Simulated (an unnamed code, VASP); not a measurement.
**Two plane-wave programs on NaTaO**

File INCAR:

```
SYSTEM = NaTaO
  ALGO = Normal
  EDIFF = 1E-7
  EDIFFG = -0.08
  ENCUT = 600
  GGA = PE
  GGA_COMPAT = .FALSE.
  IBRION = 2
  ISIF = 3
  ISMEAR = 0
  LASPH = .TRUE.
  LCHARG = .FALSE.
  LREAL = .FALSE.
  LWAVE = .FALSE.
  NELM = 120
  NELMIN = 4
  NSW = 36
  PREC = Accurate
  SIGMA = 0.2
```

Contents of KPOINTS:

```
k-points
0
G
  6 6 5
  0 0 0
```

The input POSCAR:

```
NaTaO
1.0
    3.7174130700      0.0000000000      0.0000000000
   -1.8587065300      3.2193741500      0.0000000000
    0.0000000000      0.0000000000      4.0209996200
Na Ta O
1 1 1
Direct
    0.0000000000      0.0000000000      0.0000000000
    0.6666666700      0.3333333300      0.5000000000
    0.3333333300      0.6666666700      0.5000000000
```

Input for the unnamed code:

```yaml
crystal:
  lattice:
    - [3.71741307, 0.0, 0.0]
    - [-1.85870653, 3.21937415, 0.0]
    - [0.0, 0.0, 4.02099962]
  atoms:
    - { symbol: Na, position: [0.0, 0.0, 0.0] }
    - { symbol: Ta, position: [0.66666667, 0.33333333, 0.5] }
    - { symbol: O, position: [0.33333333, 0.66666667, 0.5] }
basis:
  ecutwfc: 420
kpoints:
  mp_grid: { grid: [6, 6, 5] }
hamiltonian:
  xc: pbe
scf:
  occupations: { method: gaussian, width: 0.2 }
  lower_state_search: "off"
output:
  forces: true
  stress: true
  eigenvalues: true
relax:
  adjacent_minimum: "off"
  f_tol: 0.08
  max_steps: 16
  cell: { stress_tol: 0.8 }
```

Change from the starting cell: species swapped into the EuGaSi type (P-6m2, No. 187).

Alike in both runs: task relaxation of cell and atoms; functional PBE; k mesh 6 × 6 × 5; occupations gaussian, width 0.2 eV; no spin polarisation.

|  | VASP | unnamed code |
| --- | --- | --- |
| version | VASP 6.6.1 | unnamed code |
| potentials or method | VASP PAW PBE potentials, release 64 (Na_pv, Ta_pv, O), cutoff 600 eV | scalar-relativistic, plane waves, PAW |
| valence electrons in the cell | 24 | 28 |

```csv
,VASP,unnamed code,unnamed code less VASP
"gap on the k mesh at the Fermi level, each at its own relaxed structure (eV)",none,none,-
relaxed volume (Å³/atom),19.04,19.96,+0.925
relaxed cell length with the largest relative difference (Å),5.528,5.826,+0.2986
```

A gap of «none» marks a metal or a gap that the smearing closes. One of these differences is far larger than is usual between the two programs; its cause wasn't traced. VASP's potentials hold 24 valence electrons a cell and the unnamed code's 28, so a difference there can come from the potentials and not from the codes.

Neither program's run includes spin-orbit coupling. Noted on VASP's run: the volume moved by over 15 %.

Cost of the runs:

- unnamed code: 33 s of wall time on 1 thread of an Arm Neoverse V1, started by `dft run input.yaml --threads 1 --pin off --max-ram 2560MiB --backend cpu --events-out ev --progress --plain --runs-dir out`.

Each time is that of a single run on a host shared with other jobs, which can slow it. The unnamed code's time covers its whole relaxation, of 14 steps. The unnamed code was a development build. These times show the scale of the cost.
